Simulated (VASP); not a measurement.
Input of a VASP 6.6.1 run:

File INCAR:

```
PREC     = Accurate       # precision mode
ENCUT    = 600            # plane-wave cutoff, eV
EDIFF    = 1E-8           # SCF threshold, eV
ISMEAR   = -1             # smearing method
SIGMA    = 0.15           # smearing width, eV
LREAL    = False          # projectors in reciprocal space
LASPH    = True           # aspherical terms in the spheres
NELM     = 80             # most SCF steps
ALGO     = Normal         # electronic algorithm
ISIF     = 3              # what is computed and relaxed
LWAVE    = False          # write WAVECAR
LCHARG   = False          # write CHGCAR
GGA      = PE             # functional
IBRION   = 6              # ionic algorithm
NFREE    = 2            
POTIM    = 0.015          # step
NSW      = 1              # ionic steps
```

Contents of KPOINTS:

```
regular mesh
0
Gamma
  24 24 24
```

The input POSCAR:

```
Li
1.0
   -1.7187322429      1.7187322429      1.7187322429
    1.7187322429     -1.7187322429      1.7187322429
    1.7187322429      1.7187322429     -1.7187322429
Li
1
Direct
    0.0000000000      0.0000000000      0.0000000000
```

Potentials or basis: VASP PAW PBE potentials, release 64 (Li_sv).

Command:

```bash
$ cat potpaw_PBE.64/Li_sv/POTCAR > POTCAR
$ mpirun -np 1 vasp_std > vasp.out
```

Q: What does it give for the elastic constants C11, C12, C44?

A: 14, 13, 11 GPa.

Q: Predict the Voigt bulk modulus.

A: 13 GPa.

Elastic tensor in Voigt notation (GPa, in the Cartesian axes of the cell as first typed):
```
14 13 13  0  0  0
13 14 13  0  0  0
13 13 14  0  0  0
 0  0  0 11  0  0
 0  0  0  0 11  0
 0  0  0  0  0 11
```

Caveat: the cutoff is under 1.25 times the usual one of these potentials, so pressure, stress and relaxed cells hold a basis-set (Pulay) error.

Timing: the PBE elastic-constant run behind this took 8.8 min of wall time on one MPI rank of Intel Xeon 6975P-C (Granite Rapids). The host was shared with other jobs.
